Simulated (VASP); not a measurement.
# CaBr (P-6m2) in VASP: single point with PBE

Aim: the single point of CaBr with PBE.

Everything below comes from runs of VASP 6.6.1. Logs are shortened: lines on timing, memory, paths and dates and some standing lists are left out, and cuts for length are marked.

## Step 1: The cell of the first run

Symmetry: P-6m2, No. 187, hexagonal system. The conventional cell has a = 3.819 Å, b = 3.819 Å, c = 4.278 Å, α = 90.00°, β = 90.00°, γ = 120.00°. Ca (site symmetry -6m2) has 6 Br at 3.07 Å and 6 Ca at 3.82 Å within 4.0 Å. Within 4.0 Å of Br (site symmetry -6m2) lie 6 Ca at 3.07 Å and 6 Br at 3.82 Å.

## Step 2: Single point, PBE

Contents of INCAR:

```
ALGO = Normal ; EDIFF = 1E-6
ENCUT = 500 ; GGA = PE
GGA_COMPAT = False ; ISIF = 2
ISMEAR = 1 ; LASPH = True
LCHARG = False ; LREAL = False
LWAVE = False ; NBANDS = 16
NELM = 120 ; PREC = Accurate
SIGMA = 0.1
```

Contents of KPOINTS:

```
k-points
0
Gamma
  6 6 5
```

Contents of POSCAR:

```
CaBr
1.0
    3.8193018215      0.0000000000      0.0000000000
   -1.9096509107      3.3076124021      0.0000000000
    0.0000000000      0.0000000000      4.2776701751
Ca Br
1 1
Direct
    0.0000000000      0.0000000000      0.0000000000
    0.3333333333      0.6666666667      0.5000000000
```

Potentials or basis: VASP PAW PBE potentials, release 64 (Ca_sv, Br).

Command:

```
$ cat potpaw_PBE.64/Ca_sv/POTCAR potpaw_PBE.64/Br/POTCAR > POTCAR
$ mpirun -np 1 vasp_std > vasp.out
```

OUTCAR:

```text
EDIFF = 1E-6
   ENCUT = 500
   GGA = PE
   ISIF = 2
   ISMEAR = 1
   LASPH = True
   LREAL = False
   NELM = 120
   PREC = Accurate

 ion  position               nearest neighbor table
   1  0.000  0.000  0.000-
   2  0.333  0.667  0.500-

  LATTYP: Found a hexagonal cell.
 ALAT       =     3.8193018215
 C/A-ratio  =     1.1200136504

  Lattice vectors:

 A1 = (   3.8193018215,   0.0000000000,   0.0000000000)
 A2 = (  -1.9096509107,   3.3076124021,   0.0000000000)
 A3 = (   0.0000000000,   0.0000000000,   4.2776701751)

Analysis of symmetry for initial positions (statically):
=====================================================================
 Subroutine PRICEL returns:
 Original cell was already a primitive cell.

 Routine SETGRP: Setting up the symmetry group for a
 hexagonal supercell.

 Subroutine GETGRP returns: Found 12 space group operations
 (whereof 12 operations were pure point group operations)
 out of a pool of 24 trial point group operations.

The static configuration has the point symmetry D_3h.

Analysis of symmetry for dynamics (positions and initial velocities):
=====================================================================
 Subroutine PRICEL returns:
 Original cell was already a primitive cell.

 Routine SETGRP: Setting up the symmetry group for a
 hexagonal supercell.

 Subroutine GETGRP returns: Found 12 space group operations
 (whereof 12 operations were pure point group operations)
 out of a pool of 24 trial point group operations.

The dynamic configuration has the point symmetry D_3h.

 Subroutine INISYM returns: Found 12 space group operations
 (whereof 12 operations are pure point group operations),
 and found     1 'primitive' translations

----------------------------------------------------------------------------------------

                                     Primitive cell

  volume of cell :      54.0388

  direct lattice vectors                    reciprocal lattice vectors
     3.819301821  0.000000000  0.000000000     0.261827959  0.151166442  0.000000000
    -1.909650911  3.307612402  0.000000000     0.000000000  0.302332885  0.000000000
     0.000000000  0.000000000  4.277670175     0.000000000  0.000000000  0.233772114

  length of vectors
     3.819301821  3.819301821  4.277670175     0.302332885  0.302332885  0.233772114

  position of ions in fractional coordinates (direct lattice)
     0.000000000  0.000000000  0.000000000
     0.333333333  0.666666667  0.500000000

  ion indices of the primitive-cell ions
   primitive index   ion index
                 1           1
                 2           2

----------------------------------------------------------------------------------------

 KPOINTS: k-points

Automatic generation of k-mesh.
 Grid dimensions read from file:
 generate k-points for:    6    6    5

 Generating k-lattice:

  Cartesian coordinates                     Fractional coordinates (reciprocal lattice)
     0.043637993  0.025194407  0.000000000     0.166666667 -0.000000000  0.000000000
     0.000000000  0.050388814  0.000000000     0.000000000  0.166666667  0.000000000
     0.000000000  0.000000000  0.046754423     0.000000000  0.000000000  0.200000000

  Length of vectors
     0.050388814  0.050388814  0.046754423

  Shift w.r.t. Gamma in fractional coordinates (k-lattice)
     0.000000000  0.000000000  0.000000000

 Subroutine IBZKPT returns following result:
 ===========================================

 Found     21 irreducible k-points:

 Following reciprocal coordinates:
            Coordinates               Weight
  0.000000  0.000000  0.000000      1.000000
  0.166667  0.000000  0.000000      6.000000
  0.333333  0.000000  0.000000      6.000000
  0.500000  0.000000  0.000000      3.000000
  0.166667  0.166667  0.000000      6.000000
  0.333333  0.166667  0.000000     12.000000
[... 13 lines left out ...]
  0.333333  0.166667  0.400000     24.000000
  0.333333  0.333333  0.400000      4.000000
   k-points           NKPTS =     21   k-points in BZ     NKDIM =     21   number of bands    NBANDS=     16
   number of dos      NEDOS =    301   number of ions     NIONS =      2
   total plane-waves  NPLWV =  25088
   dimension x,y,z NGX =    28 NGY =   28 NGZ =   32
   dimension x,y,z NGXF=    56 NGYF=   56 NGZF=   64
   ions per type =               1   1
   NGX,Y,Z   is equivalent  to a cutoff of  12.19, 12.19, 12.44 a.u.
   NGXF,Y,Z  is equivalent  to a cutoff of  24.38, 24.38, 24.87 a.u.
 SYSTEM =  unknown system
   PREC   = accura    normal or accurate (medium, high low for compatibility)
   ISTART =      0    job   : 0-new  1-cont  2-samecut
   ICHARG =      2    charge: 1-file 2-atom 10-const
   ISPIN  =      1    spin polarized calculation?
   LNONCOLLINEAR =      F non collinear calculations
   LSORBIT =      F    spin-orbit coupling
   LASPH  =      T    aspherical Exc in radial PAW
   ENCUT  =  500.0 eV  36.75 Ry    6.06 a.u.   6.96  6.96  7.80*2*pi/ulx,y,z
   NELM   =    120;   NELMIN=  2; NELMDL= -5     # of ELM steps
   EDIFF  = 0.1E-05   stopping-criterion for ELM
   LREAL  =      F    real-space projection
   EDIFFG = 0.1E-04   stopping-criterion for IOM
   NSW    =      0    number of steps for IOM
   IBRION =     -1    ionic relax: 0-MD 1-quasi-New 2-CG
   NFREE  =      0    steps in history (QN), initial steepest desc. (CG)
   ISIF   =      2    stress and relaxation
   ISYM   =      2    0-nonsym 1-usesym 2-fastsym
   POTIM  = 0.5000    time-step for ionic-motion
   TEBEG  =    0.0;   TEEND  =   0.0 temperature during run
   PSTRESS=    0.0 pullay stress
   NELECT =      17.0000    total number of electrons
   NUPDOWN=      -1.0000    fix difference up-down
   EMIN   =  10.00;   EMAX   =-10.00  energy-range for DOS
   EFERMI =   0.00;   METHOD = LEGACY
   ISMEAR =     1;   SIGMA  =   0.10  broadening in eV -4-tet -1-fermi 0-gaus
   EFERMI_NEDOS =   21; number of points for ismear=-14 and -15
   IALGO  =     38    algorithm
   IMIX   =      4    mixing-type and parameters
     AMIX     =   0.40;   BMIX     =  1.00
     AMIX_MAG =   1.60;   BMIX_MAG =  1.00
  volume/ion in A,a.u.               =      27.02       182.34
  Fermi-wavevector in a.u.,A,eV,Ry     =   1.113412  2.104043 16.866952  1.239686
  Thomas-Fermi vector in A             =   2.249996
   LORBIT       =      0    0 simple, 1 ext, 2 COOP (PROOUT), +10 PAW based schemes
   GGA     = PE    functional components
   LHFCALC =     F    Hartree Fock is set to
   AEXX    =    0.0000 exact exchange contribution
   IVDW    =     0    specifies the selected vdW correction
   LEPSILON=     F    determine dielectric tensor
   LRPA    =     F    only Hartree local field effects (RPA)
 non-spin polarized calculation
 Methfessel and Paxton  Order N= 1 SIGMA  =   0.10
  energy-cutoff  :      500.00
  volume of cell :       54.04
 maximum number of plane-waves:      1389
 NGX is ok and might be reduce to    28

 number of electron      16.9999997 magnetization

 Free energy of the ion-electron system (eV)
  ---------------------------------------------------
  ext. energy  EPLUGINS =         0.00000000
  ---------------------------------------------------
  free energy    TOTEN  =        -6.01296453 eV

  energy without entropy =       -6.00891852  energy(sigma->0) =       -6.01161586

 E-fermi :   5.0698     XC(G=0):  -9.0826

 val. band max:        5.0544161276   @ k =   0.3333   0.1667   0.4000
 cond. band min:       5.0879439640   @ k =   0.1667   0.1667   0.2000
 fundamental gap:      0.0335278364
 Fermi energy:         5.0698042441

 k-point     1 :       0.0000    0.0000    0.0000
  band No.  band energies     occupation
      1     -37.0939      2.00000
      2     -18.1790      2.00000
      3     -18.0437      2.00000
      4     -18.0437      2.00000
      5     -12.7299      2.00000
      6      -0.6029      2.00000
[... 8 lines left out ...]
     15      11.2572      0.00000
     16      11.9146      0.00000

 k-point     2 :       0.1667    0.0000    0.0000
  band No.  band energies     occupation
      1     -37.0904      2.00000
      2     -18.1719      2.00000
      3     -18.0895      2.00000
      4     -18.0530      2.00000
      5     -12.6187      2.00000
      6      -0.5959      2.00000
[... 8 lines left out ...]
     15      10.9041      0.00000
     16      12.4244      0.00000

 k-point     3 :       0.3333    0.0000    0.0000
  band No.  band energies     occupation
      1     -37.0835      2.00000
      2     -18.1783      2.00000
      3     -18.1579      2.00000
      4     -18.0714      2.00000
      5     -12.3876      2.00000
      6      -1.5773      2.00000
[... 8 lines left out ...]
     15      10.9931      0.00000
     16      11.7373      0.00000

 k-point     4 :       0.5000    0.0000    0.0000
  band No.  band energies     occupation
      1     -37.0800      2.00000
      2     -18.2215      2.00000
      3     -18.1508      2.00000
      4     -18.0806      2.00000
      5     -12.2666      2.00000
      6      -2.0718      2.00000
[... 8 lines left out ...]
     15      10.0352      0.00000
     16      11.8153      0.00000

 k-point     5 :       0.1667    0.1667    0.0000
  band No.  band energies     occupation
      1     -37.0852      2.00000
      2     -18.1614      2.00000
      3     -18.1481      2.00000
      4     -18.0753      2.00000
      5     -12.4469      2.00000
      6      -1.1870      2.00000
[... 8 lines left out ...]
     15      11.0044      0.00000
     16      11.7236      0.00000

 k-point     6 :       0.3333    0.1667    0.0000
  band No.  band energies     occupation
      1     -37.0800      2.00000
      2     -18.1993      2.00000
      3     -18.1508      2.00000
      4     -18.1034      2.00000
      5     -12.2682      2.00000
      6      -1.7980      2.00000
[... 8 lines left out ...]
     15      10.7640      0.00000
     16      11.6169      0.00000

 k-point     7 :       0.3333    0.3333    0.0000
  band No.  band energies     occupation
      1     -37.0782      2.00000
      2     -18.1809      2.00000
      3     -18.1484      2.00000
      4     -18.1473      2.00000
      5     -12.2083      2.00000
      6      -1.4854      2.00000
[... 8 lines left out ...]
     15      10.9110      0.00000
     16      11.3886      0.00000

 k-point     8 :       0.0000    0.0000    0.2000
  band No.  band energies     occupation
      1     -37.0932      2.00000
      2     -18.2105      2.00000
      3     -18.0424      2.00000
      4     -18.0424      2.00000
      5     -12.6433      2.00000
      6      -1.3185      2.00000
[... 8 lines left out ...]
     15      11.3043      0.00000
     16      12.2606      0.00000

 k-point     9 :       0.1667    0.0000    0.2000
  band No.  band energies     occupation
      1     -37.0898      2.00000
      2     -18.2000      2.00000
      3     -18.0854      2.00000
      4     -18.0516      2.00000
      5     -12.5531      2.00000
      6      -1.2205      2.00000
[... 8 lines left out ...]
     15      10.5464      0.00000
     16      12.1818      0.00000
[... 115 lines left out ...]
 k-point    16 :       0.1667    0.0000    0.4000
  band No.  band energies     occupation
      1     -37.0887      2.00000
      2     -18.2434      2.00000
      3     -18.0801      2.00000
      4     -18.0492      2.00000
      5     -12.4453      2.00000
      6      -1.9243      2.00000
[... 8 lines left out ...]
     15       9.9923      0.00000
     16      12.2892      0.00000

 k-point    17 :       0.3333    0.0000    0.4000
  band No.  band energies     occupation
      1     -37.0819      2.00000
      2     -18.2097      2.00000
      3     -18.1581      2.00000
      4     -18.0669      2.00000
      5     -12.3285      2.00000
      6      -1.5034      2.00000
[... 8 lines left out ...]
     15      10.1723      0.00000
     16      11.8425      0.00000

 k-point    18 :       0.5000    0.0000    0.4000
  band No.  band energies     occupation
      1     -37.0785      2.00000
      2     -18.1982      2.00000
      3     -18.1911      2.00000
      4     -18.0758      2.00000
      5     -12.2664      2.00000
      6      -1.7203      2.00000
[... 8 lines left out ...]
     15       9.9724      0.00000
     16      10.5499      0.00000

 k-point    19 :       0.1667    0.1667    0.4000
  band No.  band energies     occupation
      1     -37.0836      2.00000
      2     -18.2181      2.00000
      3     -18.1314      2.00000
      4     -18.0701      2.00000
      5     -12.3585      2.00000
      6      -1.5965      2.00000
[... 8 lines left out ...]
     15      10.4371      0.00000
     16      11.3286      0.00000

 k-point    20 :       0.3333    0.1667    0.4000
  band No.  band energies     occupation
      1     -37.0785      2.00000
      2     -18.1929      2.00000
      3     -18.1766      2.00000
      4     -18.0962      2.00000
      5     -12.2662      2.00000
      6      -1.5016      2.00000
[... 8 lines left out ...]
     15       9.9819      0.00000
     16      10.5213      0.00000

 k-point    21 :       0.3333    0.3333    0.4000
  band No.  band energies     occupation
      1     -37.0767      2.00000
      2     -18.1840      2.00000
      3     -18.1558      2.00000
      4     -18.1416      2.00000
      5     -12.2339      2.00000
      6      -1.3174      2.00000
[... 8 lines left out ...]
     15      10.0141      0.00000
     16      11.6027      0.00000

------------------------ aborting loop because EDIFF is reached ----------------------------------------

  FORCE on cell =-STRESS in cart. coord.  units (eV):
  Direction    XX          YY          ZZ          XY          YZ          ZX
  --------------------------------------------------------------------------------------
  -------------------------------------------------------------------------------------
  Total        0.6896560      0.6896560      0.7105716      0.0000000     -0.0000000     -0.0000000
  in kB       20.4473588     20.4473588     21.0674774      0.0000000     -0.0000000     -0.0000000
  external PRESSURE =      20.6540650 kB  Pullay stress =       0.0000000 kB

 VOLUME and BASIS-vectors are now :
 -----------------------------------------------------------------------------
  energy-cutoff  :      500.00
  volume of cell :       54.04
      direct lattice vectors                 reciprocal lattice vectors
     3.819301821  0.000000000  0.000000000     0.261827959  0.151166442  0.000000000
    -1.909650911  3.307612402  0.000000000     0.000000000  0.302332885  0.000000000
     0.000000000  0.000000000  4.277670175     0.000000000  0.000000000  0.233772114

 POSITION                                       TOTAL-FORCE (eV/Angst)
 -----------------------------------------------------------------------------------
      0.00000      0.00000      0.00000         0.000000      0.000000      0.000000
     -0.00000      2.20507      2.13884        -0.000000     -0.000000      0.000000
 -----------------------------------------------------------------------------------
    total drift:                               -0.000000      0.000000     -0.000000

  FREE ENERGIE OF THE ION-ELECTRON SYSTEM (eV)
  ---------------------------------------------------
  free  energy   TOTEN  =        -6.0129645263 eV

  energy  without entropy=       -6.0089185237  energy(sigma->0) =       -6.01161586
```

Run time: 14 s. Hardware: 1 thread of Intel Xeon (Emerald Rapids), shared host; peak memory 0.17 GiB.

What came out:

```
Free energy            : -6.0130 eV
Pressure               : 2.1 GPa
Band gap on the k mesh : zero (an odd number of electrons rules out a gap without spin polarisation)
```

Levels at points of the mesh, in eV from the Fermi level:
```
           k point  band 6  band 7  band 8  band 9  band 10  band 11  band 12  band 13
(0.00, 0.00, 0.00)   -5.67   -4.56   -4.56   -1.77     0.65     2.47     2.47     3.01
(0.50, 0.00, 0.00)   -7.14   -5.63   -4.98   -0.16     1.38     2.43     2.52     3.19
```

Caveat: an odd number of electrons without spin polarisation forces a metal; a magnetic or distorted state may lie lower.

The gap in the log of VASP goes by the Fermi energy; the results here count the filled bands.